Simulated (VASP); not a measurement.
# WS2 in VASP: a series of runs

The runs below take WS2 through single point, with HSE06.

Everything below comes from runs of VASP 6.6.1. Logs are shortened: lines on timing, memory, paths and dates and some standing lists are left out, and cuts for length are marked.

**1. The cell of the first run**

The cell holds a slab with vacuum, 3 atoms: a = 3.180 Å, b = 3.194 Å, c = 30.833 Å, α = 90.00°, β = 90.00°, γ = 120.43°.

**2. Single point, HSE06 (shear xy strain -1.0%)**

Contents of POSCAR:

```
WS2
1.0
    3.1803124565     -0.0159015623      0.0000000000
   -1.6039273852      2.7621821605      0.0000000000
    0.0000000000      0.0000000000     30.8325707176
W S
1 2
Direct
    0.3339508935      0.6666816035      0.2918991116
    0.6663578866      0.3333258649      0.3424757526
    0.6663578866      0.3333258649      0.2413224705
```

Contents of INCAR.step1:

```
PREC = Accurate
ENCUT = 520
EDIFF = 1E-5
ISMEAR = 0
SIGMA = 0.01
LREAL = F
LASPH = T
NELM = 100
ALGO = Normal
ISIF = 2
LWAVE = T
LCHARG = F
LDIPOL = T
IDIPOL = 3
DIPOL = 0.5 0.5 0.292
GGA = PE
NBANDS = 20
KPAR = 2
```

Contents of INCAR.step2:

```
PREC = Accurate
ENCUT = 520
EDIFF = 1E-6
ISMEAR = 0
SIGMA = 0.01
LREAL = F
LASPH = T
NELM = 100
ALGO = Normal
ISIF = 2
LWAVE = F
LCHARG = F
LDIPOL = T
IDIPOL = 3
DIPOL = 0.5 0.5 0.292
GGA = PE
LHFCALC = T
HFSCREEN = 0.2079
PRECFOCK = Normal
ISTART = 1
NBANDS = 20
KPAR = 2
```

Contents of KPOINTS:

```
Automatic mesh
0
Gamma
  6 6 1
```

Potentials or basis: VASP PAW PBE potentials, release 64 (W_sv, S).

Command:

```console
cat potpaw_PBE.64/W_sv/POTCAR potpaw_PBE.64/S/POTCAR > POTCAR
cp INCAR.step1 INCAR
mpirun -np 2 vasp_std > vasp.out
cp INCAR.step2 INCAR
mpirun -np 2 vasp_std > vasp.out
```

OUTCAR:

```text
PREC = Accurate
   ENCUT = 520
   EDIFF = 1E-6
   ISMEAR = 0
   LREAL = F
   LASPH = T
   NELM = 100
   ISIF = 2
   GGA = PE
   LHFCALC = T
   HFSCREEN = 0.2079
   PRECFOCK = Normal
   ISTART = 1

 ion  position               nearest neighbor table
   1  0.334  0.667  0.292-   2 2.40   3 2.40   2 2.41   3 2.41   2 2.41   3 2.41
   2  0.666  0.333  0.342-   1 2.40   1 2.41   1 2.41
   3  0.666  0.333  0.241-   1 2.40   1 2.41   1 2.41

  LATTYP: Found a simple monoclinic cell.
 ALAT       =     3.1665512813
 B/A-ratio  =     9.7369560694
 C/A-ratio  =     1.0043583469
 COS(beta)  =    -0.4934813924

  Lattice vectors:

 A1 = (   1.5763850713,   2.7462805982,   0.0000000000)
 A2 = (   0.0000000000,   0.0000000000, -30.8325707176)
 A3 = (  -3.1803124565,   0.0159015623,   0.0000000000)

Analysis of symmetry for initial positions (statically):
=====================================================================
 Subroutine PRICEL returns:
 Original cell was already a primitive cell.

 Routine SETGRP: Setting up the symmetry group for a
 simple monoclinic supercell.

 Subroutine GETGRP returns: Found  2 space group operations
 (whereof  1 operations were pure point group operations)
 out of a pool of  4 trial point group operations.

The static configuration has the point symmetry C_1 .
 The point group associated with its full space group is C_1h.

Analysis of symmetry for dynamics (positions and initial velocities):
=====================================================================
 Subroutine PRICEL returns:
 Original cell was already a primitive cell.

 Routine SETGRP: Setting up the symmetry group for a
 simple monoclinic supercell.

 Subroutine GETGRP returns: Found  2 space group operations
 (whereof  1 operations were pure point group operations)
 out of a pool of  4 trial point group operations.

The dynamic configuration has the point symmetry C_1 .
 The point group associated with its full space group is C_1h.

 Subroutine INISYM returns: Found  2 space group operations
 (whereof  1 operations are pure point group operations),
 and found     1 'primitive' translations

----------------------------------------------------------------------------------------

                                     Primitive cell

  volume of cell :     270.0655

  direct lattice vectors                    reciprocal lattice vectors
     3.180312456 -0.015901562  0.000000000     0.315350091  0.183115601  0.000000000
    -1.603927385  2.762182161  0.000000000     0.001815434  0.363086779  0.000000000
     0.000000000  0.000000000 30.832570718     0.000000000  0.000000000  0.032433235

  length of vectors
     3.180352210  3.194093509 30.832570718     0.364660121  0.363091318  0.032433235

  position of ions in fractional coordinates (direct lattice)
     0.333950894  0.666681604  0.291899112
     0.666357887  0.333325865  0.342475753
     0.666357887  0.333325865  0.241322471

  ion indices of the primitive-cell ions
   primitive index   ion index
                 1           1
                 2           2
                 3           3

----------------------------------------------------------------------------------------

 KPOINTS: Automatic mesh

Automatic generation of k-mesh.
 Grid dimensions read from file:
 generate k-points for:    6    6    1

 Generating k-lattice:

  Cartesian coordinates                     Fractional coordinates (reciprocal lattice)
     0.052558349  0.030519267  0.000000000     0.166666667  0.000000000  0.000000000
     0.000302572  0.060514463  0.000000000     0.000000000  0.166666667  0.000000000
     0.000000000  0.000000000  0.032433235     0.000000000  0.000000000  1.000000000

  Length of vectors
     0.060776687  0.060515220  0.032433235

  Shift w.r.t. Gamma in fractional coordinates (k-lattice)
     0.000000000  0.000000000  0.000000000

 Subroutine IBZKPT returns following result:
 ===========================================

 Found     20 irreducible k-points:

 Following reciprocal coordinates:
            Coordinates               Weight
  0.000000  0.000000  0.000000      1.000000
  0.166667  0.000000  0.000000      2.000000
  0.333333  0.000000  0.000000      2.000000
  0.500000  0.000000  0.000000      1.000000
  0.000000  0.166667  0.000000      2.000000
  0.166667  0.166667  0.000000      2.000000
[... 12 lines left out ...]
  0.333333  0.500000  0.000000      2.000000
  0.500000  0.500000  0.000000      1.000000
   k-points           NKPTS =     20   k-points in BZ     NKDIM =     36   number of bands    NBANDS=     20
   number of dos      NEDOS =    301   number of ions     NIONS =      3
   total plane-waves  NPLWV = 138240
   dimension x,y,z NGX =    24 NGY =   24 NGZ =  240
   dimension x,y,z NGXF=    48 NGYF=   48 NGZF=  480
   ions per type =               1   2
   NGX,Y,Z   is equivalent  to a cutoff of  12.55, 12.49, 12.94 a.u.
   NGXF,Y,Z  is equivalent  to a cutoff of  25.09, 24.98, 25.88 a.u.
 SYSTEM =  unknown system
   PREC   = accura    normal or accurate (medium, high low for compatibility)
   ISTART =      1    job   : 0-new  1-cont  2-samecut
   ICHARG =      0    charge: 1-file 2-atom 10-const
   ISPIN  =      1    spin polarized calculation?
   LNONCOLLINEAR =      F non collinear calculations
   LSORBIT =      F    spin-orbit coupling
   LASPH  =      T    aspherical Exc in radial PAW
   ENCUT  =  520.0 eV  38.22 Ry    6.18 a.u.   5.91  5.94 57.33*2*pi/ulx,y,z
   NELM   =    100;   NELMIN=  2; NELMDL=  0     # of ELM steps
   EDIFF  = 0.1E-05   stopping-criterion for ELM
   LREAL  =      F    real-space projection
   EDIFFG = 0.1E-04   stopping-criterion for IOM
   NSW    =      0    number of steps for IOM
   IBRION =     -1    ionic relax: 0-MD 1-quasi-New 2-CG
   NFREE  =      0    steps in history (QN), initial steepest desc. (CG)
   ISIF   =      2    stress and relaxation
   ISYM   =      3    0-nonsym 1-usesym 2-fastsym
   POTIM  = 0.5000    time-step for ionic-motion
   TEBEG  =    0.0;   TEEND  =   0.0 temperature during run
   PSTRESS=    0.0 pullay stress
   NELECT =      26.0000    total number of electrons
   NUPDOWN=      -1.0000    fix difference up-down
   EMIN   =  10.00;   EMAX   =-10.00  energy-range for DOS
   EFERMI =   0.00;   METHOD = LEGACY
   ISMEAR =     0;   SIGMA  =   0.01  broadening in eV -4-tet -1-fermi 0-gaus
   EFERMI_NEDOS =   21; number of points for ismear=-14 and -15
   IALGO  =     38    algorithm
   IMIX   =      1    mixing-type and parameters
     AMIX     =   0.40;   BMIX     =  1.00
     AMIX_MAG =   1.60;   BMIX_MAG =  1.00
  volume/ion in A,a.u.               =      90.02       607.50
  Fermi-wavevector in a.u.,A,eV,Ry     =   0.750314  1.417887  7.659682  0.562971
  Thomas-Fermi vector in A             =   1.847036
   LORBIT       =      0    0 simple, 1 ext, 2 COOP (PROOUT), +10 PAW based schemes
   GGA     = PE    functional components
   LHFCALC =     T    Hartree Fock is set to
   PRECFOCK=normal    Normal, Fast or Accurate (Low or Medium for compatibility)
   ENCUT4O =  -1.0   cutoff for four orbital integrals eV
   NKREDX  =     1    reduce k-point grid by
   NKREDY  =     1    reduce k-point grid by
   NKREDZ  =     1    reduce k-point grid by
   AEXX    =    0.2500 exact exchange contribution
   HFSCREEN=    0.2079 screening length (either q_TF or 0.3 A-1)
   HFSCREENC=   0.2079 screening length for correlation (either q_TF or 0.3 A-1)
   ENCUTFOCK=  -1.0 apply spherical cutoff to Coloumb kernel
   IVDW    =     0    specifies the selected vdW correction
   LEPSILON=     F    determine dielectric tensor
   LRPA    =     F    only Hartree local field effects (RPA)
 non-spin polarized calculation
 Gauss-broadening in eV      SIGMA  =   0.01
  energy-cutoff  :      520.00
  volume of cell :      270.07
 maximum number of plane-waves:      7328
  NGX = 18; NGY = 18; NGZ =180

 number of electron      26.0000000 magnetization

 dipolmoment           0.000000      0.000000      0.000001 electrons x Angstroem

 Free energy of the ion-electron system (eV)
  ---------------------------------------------------
  ext. energy  EPLUGINS =         0.00000000
  ---------------------------------------------------
  free energy    TOTEN  =       -28.11049148 eV

  energy without entropy =      -28.11049148  energy(sigma->0) =      -28.11049148

 E-fermi :  -3.4850     XC(G=0):  -2.0575

 val. band max:       -3.6196341482   @ k =   0.3333   0.3333   0.0000
 cond. band min:      -1.3323020972   @ k =   0.3333   0.3333   0.0000
 fundamental gap:      2.2873320510
 Fermi energy:        -3.4850288778

 k-point     1 :       0.0000    0.0000    0.0000
  band No.  band energies     occupation
      1     -81.6532      2.00000
      2     -44.4380      2.00000
      3     -44.2521      2.00000
      4     -44.2349      2.00000
      5     -20.0688      2.00000
      6     -18.2440      2.00000
[... 12 lines left out ...]
     19       2.2751      0.00000
     20       2.5510      0.00000

 k-point     2 :       0.1667    0.0000    0.0000
  band No.  band energies     occupation
      1     -81.6475      2.00000
      2     -44.4186      2.00000
      3     -44.3446      2.00000
      4     -44.2764      2.00000
      5     -19.5772      2.00000
      6     -18.0669      2.00000
[... 12 lines left out ...]
     19       2.8310      0.00000
     20       3.1532      0.00000

 k-point     3 :       0.3333    0.0000    0.0000
  band No.  band energies     occupation
      1     -81.6362      2.00000
      2     -44.5560      2.00000
      3     -44.3794      2.00000
      4     -44.3276      2.00000
      5     -18.4290      2.00000
      6     -17.6614      2.00000
[... 12 lines left out ...]
     19       4.2460      0.00000
     20       4.5267      0.00000

 k-point     4 :       0.5000    0.0000    0.0000
  band No.  band energies     occupation
      1     -81.6305      2.00000
      2     -44.6594      2.00000
      3     -44.3596      2.00000
      4     -44.3529      2.00000
      5     -17.7090      2.00000
      6     -17.4231      2.00000
[... 12 lines left out ...]
     19       4.8910      0.00000
     20       5.2206      0.00000

 k-point     5 :       0.0000    0.1667    0.0000
  band No.  band energies     occupation
      1     -81.6477      2.00000
      2     -44.4190      2.00000
      3     -44.3506      2.00000
      4     -44.2680      2.00000
      5     -19.5818      2.00000
      6     -18.0713      2.00000
[... 12 lines left out ...]
     19       2.8266      0.00000
     20       3.1488      0.00000

 k-point     6 :       0.1667    0.1667    0.0000
  band No.  band energies     occupation
      1     -81.6391      2.00000
      2     -44.4874      2.00000
      3     -44.3895      2.00000
      4     -44.3303      2.00000
      5     -18.7473      2.00000
      6     -17.7693      2.00000
[... 12 lines left out ...]
     19       3.8814      0.00000
     20       4.2549      0.00000

 k-point     7 :       0.3333    0.1667    0.0000
  band No.  band energies     occupation
      1     -81.6306      2.00000
      2     -44.6076      2.00000
      3     -44.4037      2.00000
      4     -44.3601      2.00000
      5     -17.7362      2.00000
      6     -17.4085      2.00000
[... 12 lines left out ...]
     19       5.4456      0.00000
     20       5.5998      0.00000
[... 185 lines left out ...]
 k-point    16 :      -0.1667    0.3333    0.0000
  band No.  band energies     occupation
      1     -81.6397      2.00000
      2     -44.4874      2.00000
      3     -44.3909      2.00000
      4     -44.3205      2.00000
      5     -18.7698      2.00000
      6     -17.7893      2.00000
[... 12 lines left out ...]
     19       3.8607      0.00000
     20       4.2271      0.00000

 k-point    17 :       0.0000    0.5000    0.0000
  band No.  band energies     occupation
      1     -81.6311      2.00000
      2     -44.6606      2.00000
      3     -44.3610      2.00000
      4     -44.3421      2.00000
      5     -17.7303      2.00000
      6     -17.4477      2.00000
[... 12 lines left out ...]
     19       4.9256      0.00000
     20       5.2237      0.00000

 k-point    18 :       0.1667    0.5000    0.0000
  band No.  band energies     occupation
      1     -81.6312      2.00000
      2     -44.6058      2.00000
      3     -44.3960      2.00000
      4     -44.3616      2.00000
      5     -17.7621      2.00000
      6     -17.4324      2.00000
[... 12 lines left out ...]
     19       5.4239      0.00000
     20       5.5755      0.00000

 k-point    19 :       0.3333    0.5000    0.0000
  band No.  band energies     occupation
      1     -81.6315      2.00000
      2     -44.6079      2.00000
      3     -44.3888      2.00000
      4     -44.3623      2.00000
      5     -17.7730      2.00000
      6     -17.4451      2.00000
[... 12 lines left out ...]
     19       5.4323      0.00000
     20       5.5665      0.00000

 k-point    20 :       0.5000    0.5000    0.0000
  band No.  band energies     occupation
      1     -81.6317      2.00000
      2     -44.6619      2.00000
      3     -44.3625      2.00000
      4     -44.3308      2.00000
      5     -17.7526      2.00000
      6     -17.4727      2.00000
[... 12 lines left out ...]
     19       4.9581      0.00000
     20       5.2254      0.00000

------------------------ aborting loop because EDIFF is reached ----------------------------------------

 vacuum level on the upper side and lower side of the slab       (xc-potential included)         0.000         0.000

  FORCE on cell =-STRESS in cart. coord.  units (eV):
  Direction    XX          YY          ZZ          XY          YZ          ZX
  --------------------------------------------------------------------------------------
  -------------------------------------------------------------------------------------
  Total       -1.1079230     -1.1026051     -0.8225299      0.3332523      0.0000000      0.0000000
  in kB       -6.5728101     -6.5412613     -4.8797007      1.9770366      0.0000000      0.0000000
  external PRESSURE =      -5.9979240 kB  Pullay stress =       0.0000000 kB

 VOLUME and BASIS-vectors are now :
 -----------------------------------------------------------------------------
  energy-cutoff  :      520.00
  volume of cell :      270.07
      direct lattice vectors                 reciprocal lattice vectors
     3.180312456 -0.015901562  0.000000000     0.315350091  0.183115601  0.000000000
    -1.603927385  2.762182161  0.000000000     0.001815434  0.363086779  0.000000000
     0.000000000  0.000000000 30.832570718     0.000000000  0.000000000  0.032433235

 POSITION                                       TOTAL-FORCE (eV/Angst)
 -----------------------------------------------------------------------------------
     -0.00724      1.83619      9.00000        -0.004461      0.000075      0.000000
      1.58460      0.91011     10.55941         0.002231     -0.000037     -0.252376
      1.58460      0.91011      7.44059         0.002231     -0.000037      0.252376
 -----------------------------------------------------------------------------------
    total drift:                                0.000056      0.000017     -0.000010

  FREE ENERGIE OF THE ION-ELECTRON SYSTEM (eV)
  ---------------------------------------------------
  free  energy   TOTEN  =       -28.1104914840 eV

  energy  without entropy=      -28.1104914840  energy(sigma->0) =      -28.11049148

 vacuum level on the upper side and lower side of the slab         2.471         2.471
```

Wall time 52 min (2 MPI ranks of Intel Xeon Platinum 8259CL at 2.50GHz (Skylake/Cascade Lake), shared host); peak memory 0.59 GiB.

Results:

| Item | Value |
| --- | --- |
| Free energy | -28.1105 eV |
| Largest force | 0.252 eV/Å |
| Band gap on the k mesh | 2.29 eV |

Forces on the atoms (eV/Å):
```
W   -0.004  0.000  0.000
S    0.002  0.000 -0.252
S    0.002  0.000  0.252
```

Levels at points of the mesh, in eV from the valence-band top:
```csv
k point,band 9,band 10,band 11,band 12,band 13,band 14,band 15,band 16,band 17,band 18
"(0.00, 0.00, 0.00)",-3.27,-2.46,-1.92,-1.85,-0.04,3.59,3.65,3.72,3.83,5.68
"(0.50, 0.00, 0.00)",-5.07,-3.99,-2.50,-1.63,-1.10,3.55,4.04,4.88,5.68,6.03
"(0.00, 0.50, 0.00)",-5.08,-3.92,-2.52,-1.57,-1.14,3.53,4.04,4.91,5.70,6.01
"(0.50, 0.50, 0.00)",-5.09,-3.85,-2.54,-1.50,-1.17,3.53,4.03,4.93,5.72,5.98
```

Caveat: the cell differs from its parent crystal (shear xy strain -1.0%); the PAW data sets were made with another functional, which shifts forces and pressure a little; spin-orbit coupling is left out, which moves the levels of the heavy elements.

(Continued in part 2 of 2.)
